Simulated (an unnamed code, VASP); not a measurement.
## MnAs: VASP beside the unnamed code

```
Mn As
1.0
     3.74790    0.00000    0.00000
    -1.87395    3.24577    0.00000
     0.00000    0.00000    5.71489
Mn As
2 2
Direct
  0.00000 0.00000 0.00000
  0.00000 0.00000 0.50000
  0.33333 0.66667 0.25000
  0.66667 0.33333 0.75000
```

Alike in both runs: task single point; functional r2SCAN; k mesh 12 × 12 × 8; occupations gaussian, width 0.1 eV; collinear spin.

|  | VASP | unnamed code |
| --- | --- | --- |
| version | VASP 6.6.1 | unnamed code |
| potentials or method | VASP PAW PBE potentials, release 64 (Mn_pv, As) | scalar-relativistic, plane waves, PAW |
| plane-wave cutoff (eV) | 550 | 500 |
| valence electrons in the cell | 36 | 60 |

VASP gave:

| Quantity | Value |
| --- | --- |
| gap on the k mesh at the Fermi level (eV) | none |
| pressure (GPa) | 0.1 |
| net moment per atom (μB) | 1.84 |
| size of the moment on the site where the two differ most (μB) | 3.78 |

Q: Which values does the unnamed code return?

A: gap on the k mesh at the Fermi level (eV): none; pressure (GPa): 0.0; net moment per atom (μB): 1.83; size of the moment on the site where the two differ most (μB): 3.74.

VASP's potentials were made for PBE, not for r2SCAN. Site moments also hang on the region over which each program counts them. A gap of «none» marks a metal or a gap that the smearing closes. With one functional, cell and mesh, what is left measures potentials, basis and numerics. VASP's potentials hold 36 valence electrons a cell and the unnamed code's 60, so a difference there can come from the potentials and not from the codes. The unnamed code's warnings: moment headroom below auto, stability check not made.

Cost of the runs:

- unnamed code: 5.4 min of wall time on 1 thread of an Arm Neoverse N1, started by `dft run input.yaml --threads 1 --pin off --max-ram 2560MiB --backend cpu --events-out ev --progress --plain --runs-dir out`.

Each run was timed once on a shared host, so it is rough. A time includes anything else that the run computed. The unnamed code was a development build. These times show the scale of the cost.
